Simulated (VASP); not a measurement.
# CO2 (Fm-3m) in VASP: relaxation of cell and atoms with PBE

Aim: the relaxation of cell and atoms of CO2 with PBE.

Program: VASP 6.6.1. These are calculated values, not measurements. Logs are shortened: lines on timing, memory, paths and dates and some standing lists are left out, and cuts for length are marked.

### 1 The cell of the first run

It takes space group Fm-3m (No. 225, cubic). The conventional cell has a = 4.264 Å, b = 4.264 Å, c = 4.264 Å, α = 90.00°, β = 90.00°, γ = 90.00°. C (site symmetry m-3m) has 8 O at 1.85 Å within 2.5 Å. Within 2.5 Å of O (site symmetry -43m) lie 4 C at 1.85 Å and 6 O at 2.13 Å.

### 2 Relaxation of cell and atoms, PBE

File INCAR:

```
ALGO = Normal ; EDIFF = 1E-7
EDIFFG = -0.01 ; ENCUT = 600
GGA = PE ; GGA_COMPAT = F
IBRION = 2 ; ISIF = 3
ISMEAR = -1 ; LASPH = T
LCHARG = F ; LREAL = F
LWAVE = F ; NELM = 120
NELMIN = 4 ; NSW = 60
PREC = Accurate ; SIGMA = 0.1
```

File KPOINTS:

```
k-points
0
Gamma
  7 7 7
```

File POSCAR:

```
CO2
1.0
    0.0000000000      2.1318670000      2.1318670000
    2.1318670000      0.0000000000      2.1318670000
    2.1318670000      2.1318670000      0.0000000000
C O
1 2
Direct
    0.0000000000      0.0000000000      0.0000000000
    0.2500000000      0.2500000000      0.2500000000
    0.7500000000      0.7500000000      0.7500000000
```

Potentials or basis: VASP PAW PBE potentials, release 64 (C, O).

Command:

```sh
> cat potpaw_PBE.64/C/POTCAR potpaw_PBE.64/O/POTCAR > POTCAR
> mpirun -np 1 vasp_std > vasp.out
```

OUTCAR:

```text
EDIFF = 1E-7
   EDIFFG = -0.01
   ENCUT = 600
   GGA = PE
   IBRION = 2
   ISIF = 3
   ISMEAR = -1
   LASPH = T
   LREAL = F
   NELM = 120
   NELMIN = 4
   NSW = 60
   PREC = Accurate

 ion  position               nearest neighbor table
   1  0.000  0.000  0.000-   2 1.85   3 1.85   3 1.85   3 1.85   3 1.85   2 1.85   2 1.85   2 1.85

   2  0.250  0.250  0.250-   1 1.85   1 1.85   1 1.85   1 1.85
   3  0.750  0.750  0.750-   1 1.85   1 1.85   1 1.85   1 1.85

  LATTYP: Found a face centered cubic cell.
 ALAT       =     4.2637340000

  Lattice vectors:

 A1 = (   0.0000000000,   2.1318670000,   2.1318670000)
 A2 = (   2.1318670000,   0.0000000000,   2.1318670000)
 A3 = (   2.1318670000,   2.1318670000,   0.0000000000)

Analysis of symmetry for initial positions (statically):
=====================================================================
 Subroutine PRICEL returns:
 Original cell was already a primitive cell.

 Routine SETGRP: Setting up the symmetry group for a
 face centered cubic supercell.

 Subroutine GETGRP returns: Found 48 space group operations
 (whereof 48 operations were pure point group operations)
 out of a pool of 48 trial point group operations.

The static configuration has the point symmetry O_h .

Analysis of symmetry for dynamics (positions and initial velocities):
=====================================================================
 Subroutine PRICEL returns:
 Original cell was already a primitive cell.

 Routine SETGRP: Setting up the symmetry group for a
 face centered cubic supercell.

 Subroutine GETGRP returns: Found 48 space group operations
 (whereof 48 operations were pure point group operations)
 out of a pool of 48 trial point group operations.

The dynamic configuration has the point symmetry O_h .

 Subroutine INISYM returns: Found 48 space group operations
 (whereof 48 operations are pure point group operations),
 and found     1 'primitive' translations

----------------------------------------------------------------------------------------

                                     Primitive cell

  volume of cell :      19.3781

  direct lattice vectors                    reciprocal lattice vectors
     0.000000000  2.131867000  2.131867000    -0.234536207  0.234536207  0.234536207
     2.131867000  0.000000000  2.131867000     0.234536207 -0.234536207  0.234536207
     2.131867000  2.131867000  0.000000000     0.234536207  0.234536207 -0.234536207

  length of vectors
     3.014915225  3.014915225  3.014915225     0.406228627  0.406228627  0.406228627

  position of ions in fractional coordinates (direct lattice)
     0.000000000  0.000000000  0.000000000
     0.250000000  0.250000000  0.250000000
     0.750000000  0.750000000  0.750000000

  ion indices of the primitive-cell ions
   primitive index   ion index
                 1           1
                 2           2
                 3           3

----------------------------------------------------------------------------------------

 KPOINTS: k-points

Automatic generation of k-mesh.
 Grid dimensions read from file:
 generate k-points for:    7    7    7

 Generating k-lattice:

  Cartesian coordinates                     Fractional coordinates (reciprocal lattice)
    -0.033505172  0.033505172  0.033505172     0.142857143  0.000000000  0.000000000
     0.033505172 -0.033505172  0.033505172     0.000000000  0.142857143  0.000000000
     0.033505172  0.033505172 -0.033505172     0.000000000  0.000000000  0.142857143

  Length of vectors
     0.058032661  0.058032661  0.058032661

  Shift w.r.t. Gamma in fractional coordinates (k-lattice)
     0.000000000  0.000000000  0.000000000

 Subroutine IBZKPT returns following result:
 ===========================================

 Found     20 irreducible k-points:

 Following reciprocal coordinates:
            Coordinates               Weight
  0.000000  0.000000  0.000000      1.000000
  0.142857  0.000000  0.000000      8.000000
  0.285714  0.000000  0.000000      8.000000
  0.428571  0.000000  0.000000      8.000000
  0.142857  0.142857  0.000000      6.000000
  0.285714  0.142857  0.000000     24.000000
[... 12 lines left out ...]
 -0.428571  0.428571  0.142857     24.000000
 -0.285714  0.428571  0.142857     24.000000
   k-points           NKPTS =     20   k-points in BZ     NKDIM =     20   number of bands    NBANDS=     12
   number of dos      NEDOS =    301   number of ions     NIONS =      3
   total plane-waves  NPLWV =  13824
   dimension x,y,z NGX =    24 NGY =   24 NGZ =   24
   dimension x,y,z NGXF=    48 NGYF=   48 NGZF=   48
   ions per type =               1   2
   NGX,Y,Z   is equivalent  to a cutoff of  13.23, 13.23, 13.23 a.u.
   NGXF,Y,Z  is equivalent  to a cutoff of  26.47, 26.47, 26.47 a.u.
 SYSTEM =  unknown system
   PREC   = accura    normal or accurate (medium, high low for compatibility)
   ISTART =      0    job   : 0-new  1-cont  2-samecut
   ICHARG =      2    charge: 1-file 2-atom 10-const
   ISPIN  =      1    spin polarized calculation?
   LNONCOLLINEAR =      F non collinear calculations
   LSORBIT =      F    spin-orbit coupling
   LASPH  =      T    aspherical Exc in radial PAW
   ENCUT  =  600.0 eV  44.10 Ry    6.64 a.u.   6.02  6.02  6.02*2*pi/ulx,y,z
   NELM   =    120;   NELMIN=  4; NELMDL= -5     # of ELM steps
   EDIFF  = 0.1E-06   stopping-criterion for ELM
   LREAL  =      F    real-space projection
   EDIFFG = -.1E-01   stopping-criterion for IOM
   NSW    =     60    number of steps for IOM
   IBRION =      2    ionic relax: 0-MD 1-quasi-New 2-CG
   NFREE  =      1    steps in history (QN), initial steepest desc. (CG)
   ISIF   =      3    stress and relaxation
   ISYM   =      2    0-nonsym 1-usesym 2-fastsym
   POTIM  = 0.5000    time-step for ionic-motion
   TEBEG  =    0.0;   TEEND  =   0.0 temperature during run
   PSTRESS=    0.0 pullay stress
   NELECT =      16.0000    total number of electrons
   NUPDOWN=      -1.0000    fix difference up-down
   EMIN   =  10.00;   EMAX   =-10.00  energy-range for DOS
   EFERMI =   0.00;   METHOD = LEGACY
   ISMEAR =    -1;   SIGMA  =   0.10  broadening in eV -4-tet -1-fermi 0-gaus
   EFERMI_NEDOS =   21; number of points for ismear=-14 and -15
   IALGO  =     38    algorithm
   IMIX   =      4    mixing-type and parameters
     AMIX     =   0.40;   BMIX     =  1.00
     AMIX_MAG =   1.60;   BMIX_MAG =  1.00
  volume/ion in A,a.u.               =       6.46        43.59
  Fermi-wavevector in a.u.,A,eV,Ry     =   1.535836  2.902308 32.093298  2.358791
  Thomas-Fermi vector in A             =   2.642569
   LORBIT       =      0    0 simple, 1 ext, 2 COOP (PROOUT), +10 PAW based schemes
   GGA     = PE    functional components
   LHFCALC =     F    Hartree Fock is set to
   AEXX    =    0.0000 exact exchange contribution
   IVDW    =     0    specifies the selected vdW correction
   LEPSILON=     F    determine dielectric tensor
   LRPA    =     F    only Hartree local field effects (RPA)
 conjugate gradient relaxation of ions
 non-spin polarized calculation
  energy-cutoff  :      600.00
  volume of cell :       19.38
 maximum number of plane-waves:       658
   NGX = 13   NGY = 13   NGZ = 13

--------------------------------------- Ionic step        1  -------------------------------------------

 number of electron      16.0000005 magnetization

 Free energy of the ion-electron system (eV)
  ---------------------------------------------------
  ext. energy  EPLUGINS =         0.00000000
  ---------------------------------------------------
  free energy    TOTEN  =       -11.91003213 eV

  energy without entropy =      -11.86204744  energy(sigma->0) =      -11.88603979

------------------------ aborting loop because EDIFF is reached ----------------------------------------

  FORCE on cell =-STRESS in cart. coord.  units (eV):
  Direction    XX          YY          ZZ          XY          YZ          ZX
  --------------------------------------------------------------------------------------
  -------------------------------------------------------------------------------------
  Total        4.6437604      4.6437604      4.6437604      0.0000000      0.0000000      0.0000000
  in kB      383.9459320    383.9459320    383.9459320      0.0000000      0.0000000      0.0000000
  external PRESSURE =     383.9459320 kB  Pullay stress =       0.0000000 kB

 VOLUME and BASIS-vectors are now :
 -----------------------------------------------------------------------------
  energy-cutoff  :      600.00
  volume of cell :       19.38
      direct lattice vectors                 reciprocal lattice vectors
     0.000000000  2.131867000  2.131867000    -0.234536207  0.234536207  0.234536207
     2.131867000  0.000000000  2.131867000     0.234536207 -0.234536207  0.234536207
     2.131867000  2.131867000  0.000000000     0.234536207  0.234536207 -0.234536207
[... 112 lines left out ...]
 POSITION                                       TOTAL-FORCE (eV/Angst)
 -----------------------------------------------------------------------------------
      2.25159      2.25159      0.00000        -0.000000      0.000000     -0.000000
      1.12580      1.12580      1.12580         0.000000      0.000000      0.000000
      3.37739      3.37739      3.37739        -0.000000     -0.000000     -0.000000
 -----------------------------------------------------------------------------------
    total drift:                                0.000000      0.000000      0.000000

  FREE ENERGIE OF THE ION-ELECTRON SYSTEM (eV)
  ---------------------------------------------------
  free  energy   TOTEN  =       -12.2621490561 eV

  energy  without entropy=      -12.1882231023  energy(sigma->0) =      -12.22518608

--------------------------------------- Ionic step        5  -------------------------------------------

 number of electron      16.0000008 magnetization

 Free energy of the ion-electron system (eV)
  ---------------------------------------------------
  ext. energy  EPLUGINS =         0.00000000
  ---------------------------------------------------
  free energy    TOTEN  =       -12.26216794 eV

  energy without entropy =      -12.18851074  energy(sigma->0) =      -12.22533934

 E-fermi :   4.6215     XC(G=0): -12.0274

 val. band max:        4.5927056816   @ k =  -0.4286   0.2857   0.0000
 cond. band min:       4.6555815188   @ k =  -0.1429   0.1429   0.0000
 fundamental gap:      0.0628758372
 Fermi energy:         4.6215404247

 k-point     1 :       0.0000    0.0000    0.0000
  band No.  band energies     occupation
      1     -17.3934      2.00000
      2     -10.8114      2.00000
      3       0.2886      2.00000
      4       0.4522      2.00000
      5       0.4522      2.00000
      6       0.4522      2.00000
      7       1.9546      2.00000
      8       1.9546      2.00000
      9       1.9546      2.00000
     10       7.2711      0.00000
     11       7.2711      0.00000
     12       7.2711      0.00000

 k-point     2 :       0.1429    0.0000    0.0000
  band No.  band energies     occupation
      1     -17.1066      2.00000
      2     -11.1201      2.00000
      3      -1.5501      2.00000
      4       0.1983      2.00000
      5       0.1983      2.00000
      6       0.4017      2.00000
      7       2.0057      2.00000
      8       2.0057      2.00000
      9       3.8763      1.99884
     10       7.4731      0.00000
     11       7.5421      0.00000
     12       7.5421      0.00000
[... 290 lines left out ...]
 POSITION                                       TOTAL-FORCE (eV/Angst)
 -----------------------------------------------------------------------------------
      0.00000      0.00000      0.00000        -0.000000     -0.000000      0.000000
      1.12527      1.12527      1.12527         0.000000      0.000000      0.000000
      3.37582      3.37582      3.37582        -0.000000     -0.000000     -0.000000
 -----------------------------------------------------------------------------------
    total drift:                                0.000000      0.000000      0.000000

  FREE ENERGIE OF THE ION-ELECTRON SYSTEM (eV)
  ---------------------------------------------------
  free  energy   TOTEN  =       -12.2621679393 eV

  energy  without entropy=      -12.1885107393  energy(sigma->0) =      -12.22533934

 reached required accuracy - stopping structural energy minimisation
```

It took 18 s on 1 thread of Intel Xeon 8481C, shared host; peak memory 0.13 GiB.

Results:

- Free energy: -12.2622 eV
- Relaxed volume: 7.60 Å³/atom
- Relaxed cell: a = 3.183 Å, b = 3.183 Å, c = 3.183 Å, α = 60.00°, β = 60.00°, γ = 60.00°
- Space group after relaxing (to 0.1 Å): Fm-3m (No. 225)
- Energy gained by relaxing: 117.4 meV/atom
- Ionic steps: 5
- Pressure after relaxing: 0.0 GPa
- Band gap on the k mesh: zero (bands 8 and 9 overlap by 2.96 eV)

The path:
| step | energy change (eV) | largest force (eV/Å) | pressure (GPa) | volume (Å³) |
| --- | --- | --- | --- | --- |
| 1 | 0.0000 | 0.0000 | 38.39 | 19.38 |
| 2 | -0.3202 | 0.0000 | -7.80 | 24.05 |
| 3 | -0.3521 | 0.0000 | 0.30 | 22.76 |
| 4 | -0.3521 | 0.0000 | -0.21 | 22.83 |
| 5 | -0.3521 | 0.0000 | 0.02 | 22.80 |

Final structure:
```yaml
crystal:
  lattice:
    - [0.00000, 2.25055, 2.25055]
    - [2.25055, 0.00000, 2.25055]
    - [2.25055, 2.25055, 0.00000]
  atoms:
    - { symbol: C, position: [0.00000, 0.00000, 0.00000] }
    - { symbol: O, position: [0.25000, 0.25000, 0.25000] }
    - { symbol: O, position: [0.75000, 0.75000, 0.75000] }
```

Caveat: the k points lie up to 0.35 Å⁻¹ apart in the final cell, too coarse for converged energies and pressures of a metal; the volume moved by over 15 % at a fixed basis, so the end points are rough.

The gap in the log of VASP goes by the Fermi energy; the results here count the filled bands.